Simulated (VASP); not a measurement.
Crystal: IrRh3.

```
Ir Rh
1.0
     3.81706    0.00000    0.00000
     0.00000    3.81706    0.00000
     0.00000    0.00000    3.81706
Ir Rh
1 3
Direct
  0.00000 0.00000 0.00000
  0.00000 0.50000 0.50000
  0.50000 0.00000 0.50000
  0.50000 0.50000 0.00000
```

* Program: VASP 6.6.1
* Task: relaxation of cell and atoms
* Functional: PBEsol
* Potentials or basis: VASP PAW PBE potentials, release 64 (Ir, Rh_pv)
* Cutoff: 500 eV
* k mesh: 6 × 6 × 6
* Occupations: fermi-dirac, width 0.1 eV
* Spin: no spin polarisation

At the start: pressure -5.8 GPa; volume 13.90 Å³/atom.

Question: Where does the relaxation end?

Answer: Over 4 steps the energy falls by 4.9 meV/atom and the volume is 13.64 Å³/atom (-1.9 %); space group Pm-3m (No. 221, to 0.1 Å) before and after.

The path:
| step | energy change (eV) | largest force (eV/Å) | pressure (GPa) | volume (Å³) |
| --- | --- | --- | --- | --- |
| 1 | 0.0000 | 0.0000 | -5.79 | 55.61 |
| 2 | 0.1505 | 0.0000 | 19.91 | 51.66 |
| 3 | -0.0195 | 0.0000 | -0.13 | 54.58 |
| 4 | -0.0195 | 0.0000 | -0.01 | 54.56 |

Final structure:
```
CELL_PARAMETERS angstrom
3.79277 0.00000 0.00000
0.00000 3.79277 0.00000
0.00000 0.00000 3.79277
ATOMIC_POSITIONS crystal
Ir 0.00000 0.00000 0.00000
Rh 0.00000 0.50000 0.50000
Rh 0.50000 0.00000 0.50000
Rh 0.50000 0.50000 0.00000
```

Caveat: the PAW data sets were made with another functional, which shifts forces and pressure a little.

The PBEsol cell relaxation behind this (4 atoms in its input) took 1.7 min on one MPI rank of Intel Xeon (Emerald Rapids). The command was `mpirun -np 1 vasp_std > vasp.out`. The host was shared, so the time is rough.
